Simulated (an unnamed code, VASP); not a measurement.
One calculation of BiTe, two programs

```
CELL_PARAMETERS angstrom
3.95551 0.00000 0.00000
0.00000 3.95551 0.00000
0.00000 0.00000 3.95551
ATOMIC_POSITIONS crystal
Bi 0.00000 0.00000 0.00000
Te 0.50000 0.50000 0.50000
```

Alike in both runs: task single point; functional r2SCAN; k mesh 10 × 10 × 10; occupations gaussian, width 0.05 eV; no spin polarisation.

```csv
,VASP,unnamed code
version,VASP 6.6.1,unnamed code
potentials or method,"VASP PAW PBE potentials, release 64 (Bi_d, Te)","scalar-relativistic, plane waves, PAW"
plane-wave cutoff (eV),520,500
valence electrons in the cell,21,31
```

```csv
,VASP,unnamed code,unnamed code less VASP
gap on the k mesh at the Fermi level (eV),none,none,-
pressure (GPa),-2.2,-2.1,+0.01
```

VASP's potentials were made for PBE, not for r2SCAN. A gap of «none» marks a metal or a gap that the smearing closes. VASP's potentials hold 21 valence electrons a cell and the unnamed code's 31, so a difference there can come from the potentials and not from the codes.

Neither program's run includes spin-orbit coupling.

Cost of the runs:

|  | VASP | unnamed code |
| --- | --- | --- |
| wall time | not given | 5.3 s |
| run on | 1 core | 2 threads |
| processor | AMD EPYC 7R13 (Zen 3) | Arm Neoverse V2 |
| launch command | `mpirun -np 1 vasp_std > vasp.out` | `dft run input.yaml --threads 2 --pin off --max-ram 2662MiB --backend cpu --events-out ev --progress --plain --runs-dir out` |

Each run was timed once on a host shared with other jobs, which can slow it. A time includes anything else that the run computed. The unnamed code was a development build.
